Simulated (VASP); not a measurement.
# Sn2GeO2 (P4/mmm) in VASP: notebook

Runs on Sn2GeO2. Level: PBE. Tasks: relaxation of cell and atoms, single point.

All numbers are computed with VASP 6.6.1; they aren't measurements. Logs are shortened: lines on timing, memory, paths and dates and some standing lists are left out, and cuts for length are marked.

**1. The cell of the first run**

The structure is tetragonal, space group P4/mmm (No. 123). Conventional cell: a = 5.030 Å, b = 5.030 Å, c = 3.615 Å, α = 90.00°, β = 90.00°, γ = 90.00°. Sn (site symmetry mmm) has 2 Ge at 2.51 Å and 4 O at 2.80 Å within 3.3 Å. Within 3.3 Å of Ge (site symmetry 4/mmm) lie 4 Sn at 2.51 Å. O (site symmetry 4mm) has 1 O at 1.14 Å within 1.5 Å.

The cell was generated, and may not be a known phase.

**2. Relaxation of cell and atoms, PBE**

Contents of INCAR:

```
PREC = Accurate ; ENCUT = 600
EDIFF = 1E-7 ; ISMEAR = 0
SIGMA = 0.15 ; LREAL = False
LASPH = True ; NELM = 120
ALGO = Normal ; ISIF = 3
LWAVE = False ; LCHARG = False
GGA = PE ; IBRION = 2
NSW = 36 ; EDIFFG = -0.08
GGA_COMPAT = False ; NELMIN = 4
```

Contents of KPOINTS:

```
Automatic mesh
0
Gamma
  3 3 3
```

Contents of POSCAR:

```
Sn2GeO2
1.0
    5.0296266500      0.0000000000      0.0000000000
    0.0000000000      5.0296266500      0.0000000000
    0.0000000000      0.0000000000      3.6152556900
Sn Ge O
2 1 2
Direct
    0.0000000000      0.5000000000      0.0000000000
    0.5000000000      0.0000000000      0.0000000000
    0.0000000000      0.0000000000      0.0000000000
    0.5000000000      0.5000000000      0.6581177100
    0.5000000000      0.5000000000      0.3418822900
```

Potentials or basis: VASP PAW PBE potentials, release 64 (Sn_d, Ge_d, O).

Run with:

```console
> cat potpaw_PBE.64/Sn_d/POTCAR potpaw_PBE.64/Ge_d/POTCAR potpaw_PBE.64/O/POTCAR > POTCAR
> mpirun -np 1 vasp_std > vasp.out
```

OUTCAR:

```text
PREC = Accurate
   ENCUT = 600
   EDIFF = 1E-7
   ISMEAR = 0
   LREAL = False
   LASPH = True
   NELM = 120
   ISIF = 3
   GGA = PE
   IBRION = 2
   NSW = 36
   EDIFFG = -0.08
   NELMIN = 4

 ion  position               nearest neighbor table
   1  0.000  0.500  0.000-   3 2.51   3 2.51   5 2.80   4 2.80   4 2.80   5 2.80   2 3.56   2 3.56
                             2 3.56   2 3.56
   2  0.500  0.000  0.000-   3 2.51   3 2.51   5 2.80   4 2.80   5 2.80   4 2.80   1 3.56   1 3.56
                             1 3.56   1 3.56
   3  0.000  0.000  0.000-   1 2.51   2 2.51   1 2.51   2 2.51
   4  0.500  0.500  0.658-   5 1.14   2 2.80   1 2.80   2 2.80   1 2.80
   5  0.500  0.500  0.342-   4 1.14   2 2.80   1 2.80   2 2.80   1 2.80

  LATTYP: Found a simple tetragonal cell.
 ALAT       =     5.0296266500
 C/A-ratio  =     0.7187920579

  Lattice vectors:

 A1 = (   5.0296266500,   0.0000000000,   0.0000000000)
 A2 = (   0.0000000000,   5.0296266500,   0.0000000000)
 A3 = (   0.0000000000,   0.0000000000,   3.6152556900)

Analysis of symmetry for initial positions (statically):
=====================================================================
 Subroutine PRICEL returns:
 Original cell was already a primitive cell.

 Routine SETGRP: Setting up the symmetry group for a
 simple tetragonal supercell.

 Subroutine GETGRP returns: Found 16 space group operations
 (whereof 16 operations were pure point group operations)
 out of a pool of 16 trial point group operations.

The static configuration has the point symmetry D_4h.

Analysis of symmetry for dynamics (positions and initial velocities):
=====================================================================
 Subroutine PRICEL returns:
 Original cell was already a primitive cell.

 Routine SETGRP: Setting up the symmetry group for a
 simple tetragonal supercell.

 Subroutine GETGRP returns: Found 16 space group operations
 (whereof 16 operations were pure point group operations)
 out of a pool of 16 trial point group operations.

The dynamic configuration has the point symmetry D_4h.

 Subroutine INISYM returns: Found 16 space group operations
 (whereof 16 operations are pure point group operations),
 and found     1 'primitive' translations

----------------------------------------------------------------------------------------

                                     Primitive cell

  volume of cell :      91.4556

  direct lattice vectors                    reciprocal lattice vectors
     5.029626650  0.000000000  0.000000000     0.198821915  0.000000000  0.000000000
     0.000000000  5.029626650  0.000000000     0.000000000  0.198821915  0.000000000
     0.000000000  0.000000000  3.615255690     0.000000000  0.000000000  0.276605608

  length of vectors
     5.029626650  5.029626650  3.615255690     0.198821915  0.198821915  0.276605608

  position of ions in fractional coordinates (direct lattice)
     0.000000000  0.500000000  0.000000000
     0.500000000  0.000000000  0.000000000
     0.000000000  0.000000000  0.000000000
     0.500000000  0.500000000  0.658117710
     0.500000000  0.500000000  0.341882290

  ion indices of the primitive-cell ions
   primitive index   ion index
                 1           1
                 2           2
                 3           3
                 4           4
                 5           5

----------------------------------------------------------------------------------------

 KPOINTS: Automatic mesh

Automatic generation of k-mesh.
 Grid dimensions read from file:
 generate k-points for:    3    3    3

 Generating k-lattice:

  Cartesian coordinates                     Fractional coordinates (reciprocal lattice)
     0.066273972  0.000000000  0.000000000     0.333333333  0.000000000  0.000000000
     0.000000000  0.066273972  0.000000000     0.000000000  0.333333333  0.000000000
     0.000000000  0.000000000  0.092201869     0.000000000  0.000000000  0.333333333

  Length of vectors
     0.066273972  0.066273972  0.092201869

  Shift w.r.t. Gamma in fractional coordinates (k-lattice)
     0.000000000  0.000000000  0.000000000

 Subroutine IBZKPT returns following result:
 ===========================================

 Found      6 irreducible k-points:

 Following reciprocal coordinates:
            Coordinates               Weight
  0.000000  0.000000  0.000000      1.000000
  0.333333  0.000000  0.000000      4.000000
  0.333333  0.333333  0.000000      4.000000
  0.000000  0.000000  0.333333      2.000000
  0.333333  0.000000  0.333333      8.000000
  0.333333  0.333333  0.333333      8.000000
   k-points           NKPTS =      6   k-points in BZ     NKDIM =      6   number of bands    NBANDS=     32
   number of dos      NEDOS =    301   number of ions     NIONS =      5
   total plane-waves  NPLWV =  48000
   dimension x,y,z NGX =    40 NGY =   40 NGZ =   30
   dimension x,y,z NGXF=    80 NGYF=   80 NGZF=   60
   ions per type =               2   1   2
   NGX,Y,Z   is equivalent  to a cutoff of  13.22, 13.22, 13.80 a.u.
   NGXF,Y,Z  is equivalent  to a cutoff of  26.44, 26.44, 27.59 a.u.
 SYSTEM =  unknown system
   PREC   = accura    normal or accurate (medium, high low for compatibility)
   ISTART =      0    job   : 0-new  1-cont  2-samecut
   ICHARG =      2    charge: 1-file 2-atom 10-const
   ISPIN  =      1    spin polarized calculation?
   LNONCOLLINEAR =      F non collinear calculations
   LSORBIT =      F    spin-orbit coupling
   LASPH  =      T    aspherical Exc in radial PAW
   ENCUT  =  600.0 eV  44.10 Ry    6.64 a.u.  10.05 10.05  7.22*2*pi/ulx,y,z
   NELM   =    120;   NELMIN=  4; NELMDL= -5     # of ELM steps
   EDIFF  = 0.1E-06   stopping-criterion for ELM
   LREAL  =      F    real-space projection
   EDIFFG = -.8E-01   stopping-criterion for IOM
   NSW    =     36    number of steps for IOM
   IBRION =      2    ionic relax: 0-MD 1-quasi-New 2-CG
   NFREE  =      1    steps in history (QN), initial steepest desc. (CG)
   ISIF   =      3    stress and relaxation
   ISYM   =      2    0-nonsym 1-usesym 2-fastsym
   POTIM  = 0.5000    time-step for ionic-motion
   TEBEG  =    0.0;   TEEND  =   0.0 temperature during run
   PSTRESS=    0.0 pullay stress
   NELECT =      54.0000    total number of electrons
   NUPDOWN=      -1.0000    fix difference up-down
   EMIN   =  10.00;   EMAX   =-10.00  energy-range for DOS
   EFERMI =   0.00;   METHOD = LEGACY
   ISMEAR =     0;   SIGMA  =   0.15  broadening in eV -4-tet -1-fermi 0-gaus
   EFERMI_NEDOS =   21; number of points for ismear=-14 and -15
   IALGO  =     38    algorithm
   IMIX   =      4    mixing-type and parameters
     AMIX     =   0.40;   BMIX     =  1.00
     AMIX_MAG =   1.60;   BMIX_MAG =  1.00
  volume/ion in A,a.u.               =      18.29       123.43
  Fermi-wavevector in a.u.,A,eV,Ry     =   1.373418  2.595383 25.664338  1.886276
  Thomas-Fermi vector in A             =   2.498936
   LORBIT       =      0    0 simple, 1 ext, 2 COOP (PROOUT), +10 PAW based schemes
   GGA     = PE    functional components
   LHFCALC =     F    Hartree Fock is set to
   AEXX    =    0.0000 exact exchange contribution
   IVDW    =     0    specifies the selected vdW correction
   LEPSILON=     F    determine dielectric tensor
   LRPA    =     F    only Hartree local field effects (RPA)
 conjugate gradient relaxation of ions
 non-spin polarized calculation
 Gauss-broadening in eV      SIGMA  =   0.15
  energy-cutoff  :      600.00
  volume of cell :       91.46
 maximum number of plane-waves:      3062
   NGX = 21   NGY = 21   NGZ = 15

--------------------------------------- Ionic step        1  -------------------------------------------

 number of electron      54.0000006 magnetization

 Free energy of the ion-electron system (eV)
  ---------------------------------------------------
  ext. energy  EPLUGINS =         0.00000000
  ---------------------------------------------------
  free energy    TOTEN  =       -19.07894435 eV

  energy without entropy =      -19.00794839  energy(sigma->0) =      -19.04344637

 E-fermi :   6.9736     XC(G=0): -10.4126

 val. band max:        6.8878690111   @ k =   0.3333   0.3333   0.0000
 cond. band min:       6.9887260428   @ k =   0.3333   0.3333   0.3333
 fundamental gap:      0.1008570318
 Fermi energy:         6.9736308486

 k-point     1 :       0.0000    0.0000    0.0000
  band No.  band energies     occupation
      1     -21.8556      2.00000
      2     -18.4550      2.00000
      3     -18.3891      2.00000
      4     -18.3535      2.00000
      5     -18.3422      2.00000
      6     -18.3422      2.00000
[... 309 lines left out ...]
  FREE ENERGIE OF THE ION-ELECTRON SYSTEM (eV)
  ---------------------------------------------------
  free  energy   TOTEN  =       -20.5661983095 eV

  energy  without entropy=      -20.5322245442  energy(sigma->0) =      -20.54921143

 E-fermi :   4.9328     XC(G=0):  -9.4145

 val. band max:        4.8816023209   @ k =   0.3333   0.0000   0.3333
 cond. band min:       5.1580548553   @ k =   0.3333   0.0000   0.0000
 fundamental gap:      0.2764525344
 Fermi energy:         4.9327871094

 k-point     1 :       0.0000    0.0000    0.0000
  band No.  band energies     occupation
      1     -20.2640      2.00000
      2     -20.2392      2.00000
      3     -20.2099      2.00000
      4     -20.2099      2.00000
      5     -20.2067      2.00000
      6     -17.5139      2.00000
[... 199 lines left out ...]
     31       6.2830      0.00000
     32       7.7462      0.00000

[... ionic steps 4 to 10 ...]

--------------------------------------- Ionic step       11  -------------------------------------------

 number of electron      54.0000006 magnetization

------------------------ aborting loop because EDIFF is reached ----------------------------------------

  FORCE on cell =-STRESS in cart. coord.  units (eV):
  Direction    XX          YY          ZZ          XY          YZ          ZX
  --------------------------------------------------------------------------------------
  -------------------------------------------------------------------------------------
  Total        0.2047623      0.2047623     -0.5145801      0.0000000      0.0000000      0.0000000
  in kB        3.0494861      3.0494861     -7.6635423      0.0000000      0.0000000      0.0000000
  external PRESSURE =      -0.5215234 kB  Pullay stress =       0.0000000 kB
[... 63 lines left out ...]
  energy  without entropy=      -20.7817993368  energy(sigma->0) =      -20.79886426

--------------------------------------- Ionic step       13  -------------------------------------------

 number of electron      53.9999995 magnetization

 Free energy of the ion-electron system (eV)
  ---------------------------------------------------
  ext. energy  EPLUGINS =         0.00000000
  ---------------------------------------------------
  free energy    TOTEN  =       -20.82102817 eV

  energy without entropy =      -20.78601141  energy(sigma->0) =      -20.80351979

 E-fermi :   5.4028     XC(G=0):  -9.6842

 val. band max:        5.3121015529   @ k =   0.3333   0.0000   0.3333
 cond. band min:       5.6754931267   @ k =   0.3333   0.0000   0.0000
 fundamental gap:      0.3633915739
 Fermi energy:         5.4027695248

 k-point     1 :       0.0000    0.0000    0.0000
  band No.  band energies     occupation
      1     -19.8309      2.00000
      2     -19.7895      2.00000
      3     -19.7661      2.00000
      4     -19.7589      2.00000
      5     -19.7589      2.00000
      6     -17.1321      2.00000
[... 231 lines left out ...]
  FREE ENERGIE OF THE ION-ELECTRON SYSTEM (eV)
  ---------------------------------------------------
  free  energy   TOTEN  =       -20.8210281680 eV

  energy  without entropy=      -20.7860114135  energy(sigma->0) =      -20.80351979

 reached required accuracy - stopping structural energy minimisation
```

Run time: 5.3 min. Hardware: 1 thread of Intel Xeon 8481C, shared host; peak memory 0.23 GiB.

Results:

| Item | Value |
| --- | --- |
| Free energy | -20.8210 eV |
| Relaxed volume | 21.07 Å³/atom |
| Relaxed cell | a = 5.215 Å, b = 5.215 Å, c = 3.873 Å, α = 90.00°, β = 90.00°, γ = 90.00° |
| Space group after relaxing (to 0.1 Å) | P4/mmm (No. 123) |
| Pressure after relaxing | 0.2 GPa |
| Largest force after relaxing | 0.024 eV/Å |
| Band gap on the k mesh | zero (bands 27 and 28 overlap by 2.22 eV) |

Forces in eV/Å, atoms in the order of the input:
```
Sn   0.000  0.000  0.000
Sn   0.000  0.000  0.000
Ge   0.000  0.000  0.000
O    0.000  0.000  0.024
O    0.000  0.000 -0.024
```

Stress tensor (GPa, compression positive):
```
 0.51  0.00  0.00
 0.00  0.51  0.00
 0.00  0.00 -0.52
```

Final structure:
```xyz
5
Lattice="5.2152 0.0000 0.0000 0.0000 5.2152 0.0000 0.0000 0.0000 3.8728" Properties=species:S:1:pos:R:3 pbc="T T T"
Sn    5.2152    2.6076    0.0000
Sn    2.6076    0.0000    0.0000
Ge    0.0000    0.0000    0.0000
O     2.6076    2.6076    3.1179
O     2.6076    2.6076    0.7548
```

Caveat: the k points lie up to 0.54 Å⁻¹ apart in the final cell, too coarse for converged energies and pressures of a metal; the standard files for N, O and F lose accuracy on very short bonds; the volume moved by over 15 % at a fixed basis, so the end points are rough; spin-orbit coupling is left out, which moves the levels of the heavy elements.

**3. Single point, PBE**

This run uses another cell than the first one, of 19.84 Å³/atom.

Contents of INCAR:

```
  PREC = Accurate
  ENCUT = 600
  EDIFF = 1E-6
  ISMEAR = 0
  SIGMA = 0.15
  LREAL = False
  LASPH = True
  NELM = 120
  ALGO = Normal
  ISIF = 2
  LWAVE = False
  LCHARG = True
  GGA = PE
  LELF = True
  LVHAR = True
  NBANDS = 35
  GGA_COMPAT = False
```

Contents of KPOINTS:

```
regular mesh
0
Gamma
  3 3 3
```

Contents of POSCAR:

```
Sn2GeO2
1.0
    5.2343404750      0.0000000000      0.0000000000
    0.0000000000      5.2343404750      0.0000000000
    0.0000000000      0.0000000000      3.6210157068
Sn Ge O
2 1 2
Direct
    0.0000000000      0.5000000000      0.0000000000
    0.5000000000      0.0000000000      0.0000000000
    0.0000000000      0.0000000000      0.0000000000
    0.5000000000      0.5000000000      0.6948858076
    0.5000000000      0.5000000000      0.3051141924
```

Potentials or basis: VASP PAW PBE potentials, release 64 (Sn_d, Ge_d, O).

Run with:

```console
> cat potpaw_PBE.64/Sn_d/POTCAR potpaw_PBE.64/Ge_d/POTCAR potpaw_PBE.64/O/POTCAR > POTCAR
> mpirun -np 1 vasp_std > vasp.out
```

Run time: 49 s. Hardware: 1 thread of Intel Xeon (Emerald Rapids), shared host; peak memory 0.23 GiB.

It converged, with:

```
Free energy            : -21.0656 eV
Pressure               : 0.3 GPa
Largest force          : 0.311 eV/Å
Band gap on the k mesh : zero (bands 27 and 28 overlap by 1.78 eV)
```

Forces on the atoms (eV/Å):
```
Sn   0.000  0.000  0.000
Sn   0.000  0.000  0.000
Ge   0.000  0.000  0.000
O    0.000  0.000  0.311
O    0.000  0.000 -0.311
```

Stress tensor (GPa, compression positive):
```
0.08 0.00 0.00
0.00 0.08 0.00
0.00 0.00 0.65
```

Levels at points of the mesh, in eV from the Fermi level:
| k point | band 25 | band 26 | band 27 | band 28 | band 29 | band 30 |
| --- | --- | --- | --- | --- | --- | --- |
| (0.00, 0.00, 0.00) | -3.53 | -0.31 | -0.31 | 0.74 | 3.39 | 3.39 |

Caveat: the k points lie up to 0.58 Å⁻¹ apart, too coarse for converged energies and pressures of a metal; spin-orbit coupling is left out, which moves the levels of the heavy elements.

The gap in the log of VASP goes by the Fermi energy; the results here count the filled bands.